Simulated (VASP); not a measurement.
# SiO2 (P2_13) in VASP: relaxation of the atoms with PBE

Aim: the relaxation of the atoms of SiO2 with PBE.

Everything below comes from runs of VASP 6.6.1. Logs are shortened: lines on timing, memory, paths and dates and some standing lists are left out, and cuts for length are marked.

## Step 1: The cell of the first run

The structure is cubic, space group P2_13 (No. 198). Conventional cell: a = 7.082 Å, b = 7.082 Å, c = 7.082 Å, α = 90.00°, β = 90.00°, γ = 90.00°. Within 2.1 Å of Si (site symmetry 3) lie 4 O at 1.60 to 1.61 Å. Within 2.1 Å of Si (site symmetry 3) lie 4 O at 1.60 to 1.61 Å. Within 2.1 Å of O (site symmetry 1) lie 2 Si at 1.61 Å. O (site symmetry 3) has 2 Si at 1.60 Å within 2.1 Å.

## Step 2: Relaxation of the atoms, PBE

The input, INCAR:

```
ALGO = Normal ; EDIFF = 1E-6
EDIFFG = -0.02 ; ENCUT = 520
GGA = PE ; IBRION = 2
ISIF = 2 ; ISMEAR = -1
LASPH = T ; LCHARG = F
LREAL = Auto ; LWAVE = F
NELM = 80 ; NSW = 80
PREC = Accurate ; SIGMA = 0.02
```

The input, KPOINTS:

```
k-points
0
Gamma
  3 3 3
```

The input, POSCAR:

```
SiO2
1.0
    7.0817519600      0.0000000000      0.0000000000
    0.0000000000      7.0817519600      0.0000000000
    0.0000000000      0.0000000000      7.0817519600
Si O
8 16
Direct
    0.9779763900      0.5220236100      0.4779763900
    0.5220236100      0.4779763900      0.9779763900
    0.4779763900      0.9779763900      0.5220236100
    0.0220236100      0.0220236100      0.0220236100
    0.7167572800      0.7832427200      0.2167572800
    0.7832427200      0.2167572800      0.7167572800
    0.2167572800      0.7167572800      0.7832427200
    0.2832427200      0.2832427200      0.2832427200
    0.8608409200      0.3364575500      0.5393592500
    0.3608409200      0.1635424500      0.4606407500
    0.1391590800      0.8364575500      0.9606407500
    0.1635424500      0.4606407500      0.3608409200
    0.9606407500      0.1391590800      0.8364575500
    0.4606407500      0.3608409200      0.1635424500
    0.3364575500      0.5393592500      0.8608409200
    0.5393592500      0.8608409200      0.3364575500
    0.1524427700      0.1524427700      0.1524427700
    0.3475572300      0.8475572300      0.6524427700
    0.6524427700      0.3475572300      0.8475572300
    0.8475572300      0.6524427700      0.3475572300
    0.6391590800      0.6635424500      0.0393592500
    0.0393592500      0.6391590800      0.6635424500
    0.6635424500      0.0393592500      0.6391590800
    0.8364575500      0.9606407500      0.1391590800
```

Potentials or basis: VASP PAW PBE potentials, release 64 (Si, O).

Started as:

```
$ cat potpaw_PBE.64/Si/POTCAR potpaw_PBE.64/O/POTCAR > POTCAR
$ mpirun -np 1 vasp_std > vasp.out
```

OUTCAR:

```text
EDIFF = 1E-6
   EDIFFG = -0.02
   ENCUT = 520
   GGA = PE
   IBRION = 2
   ISIF = 2
   ISMEAR = -1
   LASPH = T
   LREAL = Auto
   NELM = 80
   NSW = 80
   PREC = Accurate

 ion  position               nearest neighbor table
   1  0.978  0.522  0.478-  20 1.60  12 1.61   9 1.61  22 1.61   7 3.07   8 3.07   6 3.07
   2  0.522  0.478  0.978-  19 1.60  15 1.61  14 1.61  21 1.61   7 3.07   8 3.07   5 3.07
   3  0.478  0.978  0.522-  18 1.60  16 1.61  10 1.61  23 1.61   6 3.07   8 3.07   5 3.07
   4  0.022  0.022  0.022-  17 1.60  13 1.61  11 1.61  24 1.61   6 3.07   7 3.07   5 3.07
   5  0.717  0.783  0.217-  20 1.60  16 1.61  21 1.61  24 1.61   3 3.07   4 3.07   2 3.07
   6  0.783  0.217  0.717-  19 1.60  13 1.61   9 1.61  23 1.61   3 3.07   4 3.07   1 3.07
   7  0.217  0.717  0.783-  18 1.60  15 1.61  11 1.61  22 1.61   2 3.07   4 3.07   1 3.07
   8  0.283  0.283  0.283-  17 1.60  12 1.61  14 1.61  10 1.61   2 3.07   3 3.07   1 3.07
   9  0.861  0.336  0.539-   6 1.61   1 1.61
  10  0.361  0.164  0.461-   8 1.61   3 1.61
  11  0.139  0.836  0.961-   7 1.61   4 1.61
  12  0.164  0.461  0.361-   8 1.61   1 1.61
  13  0.961  0.139  0.836-   6 1.61   4 1.61
  14  0.461  0.361  0.164-   8 1.61   2 1.61
[... 8 lines left out ...]
  23  0.664  0.039  0.639-   6 1.61   3 1.61
  24  0.836  0.961  0.139-   5 1.61   4 1.61

  LATTYP: Found a simple cubic cell.
 ALAT       =     7.0817519600

  Lattice vectors:

 A1 = (   7.0817519600,   0.0000000000,   0.0000000000)
 A2 = (   0.0000000000,   7.0817519600,   0.0000000000)
 A3 = (   0.0000000000,   0.0000000000,   7.0817519600)

Analysis of symmetry for initial positions (statically):
=====================================================================
 Subroutine PRICEL returns:
 Original cell was already a primitive cell.

 Routine SETGRP: Setting up the symmetry group for a
 simple cubic supercell.

 Subroutine GETGRP returns: Found 12 space group operations
 (whereof  3 operations were pure point group operations)
 out of a pool of 48 trial point group operations.

The static configuration has the point symmetry C_3 .
 The point group associated with its full space group is T   .

Analysis of symmetry for dynamics (positions and initial velocities):
=====================================================================
 Subroutine PRICEL returns:
 Original cell was already a primitive cell.

 Routine SETGRP: Setting up the symmetry group for a
 simple cubic supercell.

 Subroutine GETGRP returns: Found 12 space group operations
 (whereof  3 operations were pure point group operations)
 out of a pool of 48 trial point group operations.

The dynamic configuration has the point symmetry C_3 .
 The point group associated with its full space group is T   .

 Subroutine INISYM returns: Found 12 space group operations
 (whereof  3 operations are pure point group operations),
 and found     1 'primitive' translations

----------------------------------------------------------------------------------------

                                     Primitive cell

  volume of cell :     355.1584

  direct lattice vectors                    reciprocal lattice vectors
     7.081751960  0.000000000  0.000000000     0.141207996  0.000000000  0.000000000
     0.000000000  7.081751960  0.000000000     0.000000000  0.141207996  0.000000000
     0.000000000  0.000000000  7.081751960     0.000000000  0.000000000  0.141207996

  length of vectors
     7.081751960  7.081751960  7.081751960     0.141207996  0.141207996  0.141207996

  position of ions in fractional coordinates (direct lattice)
     0.977976390  0.522023610  0.477976390
     0.522023610  0.477976390  0.977976390
     0.477976390  0.977976390  0.522023610
     0.022023610  0.022023610  0.022023610
     0.716757280  0.783242720  0.216757280
     0.783242720  0.216757280  0.716757280
[... 16 lines left out ...]
     0.663542450  0.039359250  0.639159080
     0.836457550  0.960640750  0.139159080

  ion indices of the primitive-cell ions
   primitive index   ion index
                 1           1
                 2           2
                 3           3
                 4           4
                 5           5
                 6           6
[... 16 lines left out ...]
                23          23
                24          24

----------------------------------------------------------------------------------------

 KPOINTS: k-points

Automatic generation of k-mesh.
 Grid dimensions read from file:
 generate k-points for:    3    3    3

 Generating k-lattice:

  Cartesian coordinates                     Fractional coordinates (reciprocal lattice)
     0.047069332  0.000000000  0.000000000     0.333333333  0.000000000  0.000000000
     0.000000000  0.047069332  0.000000000     0.000000000  0.333333333  0.000000000
     0.000000000  0.000000000  0.047069332     0.000000000  0.000000000  0.333333333

  Length of vectors
     0.047069332  0.047069332  0.047069332

  Shift w.r.t. Gamma in fractional coordinates (k-lattice)
     0.000000000  0.000000000  0.000000000

 Subroutine IBZKPT returns following result:
 ===========================================

 Found      4 irreducible k-points:

 Following reciprocal coordinates:
            Coordinates               Weight
  0.000000  0.000000  0.000000      1.000000
  0.333333  0.000000  0.000000      6.000000
  0.333333  0.333333  0.000000     12.000000
  0.333333  0.333333  0.333333      8.000000
   k-points           NKPTS =      4   k-points in BZ     NKDIM =      4   number of bands    NBANDS=     77
   number of dos      NEDOS =    301   number of ions     NIONS =     24
   total plane-waves  NPLWV = 157464
   dimension x,y,z NGX =    54 NGY =   54 NGZ =   54
   dimension x,y,z NGXF=   108 NGYF=  108 NGZF=  108
   ions per type =               8  16
   NGX,Y,Z   is equivalent  to a cutoff of  12.68, 12.68, 12.68 a.u.
   NGXF,Y,Z  is equivalent  to a cutoff of  25.35, 25.35, 25.35 a.u.
 SYSTEM =  unknown system
   PREC   = accura    normal or accurate (medium, high low for compatibility)
   ISTART =      0    job   : 0-new  1-cont  2-samecut
   ICHARG =      2    charge: 1-file 2-atom 10-const
   ISPIN  =      1    spin polarized calculation?
   LNONCOLLINEAR =      F non collinear calculations
   LSORBIT =      F    spin-orbit coupling
   LASPH  =      T    aspherical Exc in radial PAW
   ENCUT  =  520.0 eV  38.22 Ry    6.18 a.u.  13.17 13.17 13.17*2*pi/ulx,y,z
   NELM   =     80;   NELMIN=  2; NELMDL= -5     # of ELM steps
   EDIFF  = 0.1E-05   stopping-criterion for ELM
   LREAL  =      T    real-space projection
   EDIFFG = -.2E-01   stopping-criterion for IOM
   NSW    =     80    number of steps for IOM
   IBRION =      2    ionic relax: 0-MD 1-quasi-New 2-CG
   NFREE  =      1    steps in history (QN), initial steepest desc. (CG)
   ISIF   =      2    stress and relaxation
   ISYM   =      2    0-nonsym 1-usesym 2-fastsym
   POTIM  = 0.5000    time-step for ionic-motion
   TEBEG  =    0.0;   TEEND  =   0.0 temperature during run
   PSTRESS=    0.0 pullay stress
   NELECT =     128.0000    total number of electrons
   NUPDOWN=      -1.0000    fix difference up-down
   EMIN   =  10.00;   EMAX   =-10.00  energy-range for DOS
   EFERMI =   0.00;   METHOD = LEGACY
   ISMEAR =    -1;   SIGMA  =   0.02  broadening in eV -4-tet -1-fermi 0-gaus
   EFERMI_NEDOS =   21; number of points for ismear=-14 and -15
   IALGO  =     38    algorithm
   IMIX   =      4    mixing-type and parameters
     AMIX     =   0.40;   BMIX     =  1.00
     AMIX_MAG =   1.60;   BMIX_MAG =  1.00
  volume/ion in A,a.u.               =      14.80        99.86
  Fermi-wavevector in a.u.,A,eV,Ry     =   1.165031  2.201589 18.467147  1.357297
  Thomas-Fermi vector in A             =   2.301562
   LORBIT       =      0    0 simple, 1 ext, 2 COOP (PROOUT), +10 PAW based schemes
   GGA     = PE    functional components
   LHFCALC =     F    Hartree Fock is set to
   AEXX    =    0.0000 exact exchange contribution
   IVDW    =     0    specifies the selected vdW correction
   LEPSILON=     F    determine dielectric tensor
   LRPA    =     F    only Hartree local field effects (RPA)
 conjugate gradient relaxation of ions
 non-spin polarized calculation
  energy-cutoff  :      520.00
  volume of cell :      355.16
 maximum number of plane-waves:      9627
 NGX is ok and might be reduce to    54

--------------------------------------- Ionic step        1  -------------------------------------------

 number of electron     127.9999999 magnetization

 Free energy of the ion-electron system (eV)
  ---------------------------------------------------
  ext. energy  EPLUGINS =         0.00000000
  ---------------------------------------------------
  free energy    TOTEN  =      -189.66567471 eV

  energy without entropy =     -189.66567471  energy(sigma->0) =     -189.66567471

------------------------ aborting loop because EDIFF is reached ----------------------------------------

  FORCE on cell =-STRESS in cart. coord.  units (eV):
  Direction    XX          YY          ZZ          XY          YZ          ZX
  --------------------------------------------------------------------------------------
  -------------------------------------------------------------------------------------
  Total       10.1516386     10.1516386     10.1516386      0.0000000      0.0000000      0.0000000
  in kB       45.7956888     45.7956888     45.7956888      0.0000000      0.0000000      0.0000000
  external PRESSURE =      45.7956888 kB  Pullay stress =       0.0000000 kB
[... 155 lines left out ...]
  FREE ENERGIE OF THE ION-ELECTRON SYSTEM (eV)
  ---------------------------------------------------
  free  energy   TOTEN  =      -189.7210640439 eV

  energy  without entropy=     -189.7210640439  energy(sigma->0) =     -189.72106404

[... ionic steps 4 to 10 ...]

--------------------------------------- Ionic step       11  -------------------------------------------

 number of electron     128.0000001 magnetization

------------------------ aborting loop because EDIFF is reached ----------------------------------------
[... 111 lines left out ...]
--------------------------------------- Ionic step       13  -------------------------------------------

 number of electron     128.0000001 magnetization

 Free energy of the ion-electron system (eV)
  ---------------------------------------------------
  ext. energy  EPLUGINS =         0.00000000
  ---------------------------------------------------
  free energy    TOTEN  =      -189.75226220 eV

  energy without entropy =     -189.75226220  energy(sigma->0) =     -189.75226220

 E-fermi :   0.2228     XC(G=0):  -8.2672

 val. band max:       -0.2444752738   @ k =   0.3333   0.3333   0.3333
 cond. band min:       5.4989380353   @ k =   0.0000   0.0000   0.0000
 fundamental gap:      5.7434133091
 Fermi energy:         0.2227594150

 k-point     1 :       0.0000    0.0000    0.0000
  band No.  band energies     occupation
      1     -19.4305      2.00000
      2     -18.5399      2.00000
      3     -18.5399      2.00000
      4     -18.5399      2.00000
      5     -18.5217      2.00000
      6     -18.5217      2.00000
[... 305 lines left out ...]
     75       9.4544      0.00000
     76       9.6098      0.00000
 [bands above 76 left out]

------------------------ aborting loop because EDIFF is reached ----------------------------------------

  FORCE on cell =-STRESS in cart. coord.  units (eV):
  Direction    XX          YY          ZZ          XY          YZ          ZX
  --------------------------------------------------------------------------------------
  -------------------------------------------------------------------------------------
  Total        2.5122900      2.5122900      2.5122900     -0.0000000     -0.0000000     -0.0000000
  in kB       11.3333476     11.3333476     11.3333476     -0.0000000     -0.0000000     -0.0000000
  external PRESSURE =      11.3333476 kB  Pullay stress =       0.0000000 kB
[... 39 lines left out ...]
  FREE ENERGIE OF THE ION-ELECTRON SYSTEM (eV)
  ---------------------------------------------------
  free  energy   TOTEN  =      -189.7522621958 eV

  energy  without entropy=     -189.7522621958  energy(sigma->0) =     -189.75226220

 reached required accuracy - stopping structural energy minimisation
```

Run time: 35 min. Hardware: 1 thread of Oxide Virtual Turin-like, shared host; peak memory 0.42 GiB.

What came out:

```yaml
Free_energy: -189.7523 eV
Energy_gained_by_relaxing: 3.6 meV/atom
Ionic_steps: 13
Pressure_after_relaxing: 1.1 GPa
Largest_force_after_relaxing: 0.019 eV/Å
Band_gap_on_the_k_mesh: 5.74 eV (least direct gap 5.75 eV)
```

Forces in eV/Å, atoms in the order of the input:
```
Si   0.002 -0.002  0.002
Si  -0.002  0.002  0.002
Si   0.002  0.002 -0.002
Si  -0.002 -0.002 -0.002
Si   0.004 -0.004  0.004
Si  -0.004  0.004  0.004
Si   0.004  0.004 -0.004
Si  -0.004 -0.004 -0.004
O    0.015 -0.008  0.009
O    0.015  0.008 -0.009
O   -0.015 -0.008 -0.009
O    0.008 -0.009  0.015
O   -0.009 -0.015 -0.008
O   -0.009  0.015  0.008
O   -0.008  0.009  0.015
O    0.009  0.015 -0.008
O   -0.002 -0.002 -0.002
O    0.002  0.002 -0.002
O   -0.002  0.002  0.002
O    0.002 -0.002  0.002
O   -0.015  0.008  0.009
O    0.009 -0.015  0.008
O    0.008  0.009 -0.015
O   -0.008 -0.009 -0.015
```

Step by step:
```
step  energy change (eV)  largest force (eV/Å)  pressure (GPa)
   1              0.0000                0.2856            4.58
   2             -0.0374                0.1672            3.76
   3             -0.0554                0.2920            2.73
   4             -0.0545                0.6468            2.01
   5             -0.0641                0.2276            2.37
   6             -0.0731                0.2187            1.98
   7             -0.0741                0.3151            1.82
   8             -0.0792                0.2324            1.67
   9             -0.0860                0.0419            1.20
  10             -0.0860                0.0490            1.19
  11             -0.0863                0.0271            1.16
  12             -0.0864                0.0269            1.13
  13             -0.0866                0.0194            1.13
```

Final structure:
```
Si O
1.0
     7.08175    0.00000    0.00000
     0.00000    7.08175    0.00000
     0.00000    0.00000    7.08175
Si O
8 16
Direct
  0.97676 0.52324 0.47676
  0.52324 0.47676 0.97676
  0.47676 0.97676 0.52324
  0.02324 0.02324 0.02324
  0.71392 0.78608 0.21392
  0.78608 0.21392 0.71392
  0.21392 0.71392 0.78608
  0.28608 0.28608 0.28608
  0.86034 0.33308 0.53235
  0.36034 0.16692 0.46765
  0.13966 0.83308 0.96765
  0.16692 0.46765 0.36034
  0.96765 0.13966 0.83308
  0.46765 0.36034 0.16692
  0.33308 0.53235 0.86034
  0.53235 0.86034 0.33308
  0.15445 0.15445 0.15445
  0.34555 0.84555 0.65445
  0.65445 0.34555 0.84555
  0.84555 0.65445 0.34555
  0.63966 0.66692 0.03235
  0.03235 0.63966 0.66692
  0.66692 0.03235 0.63966
  0.83308 0.96765 0.13966
```
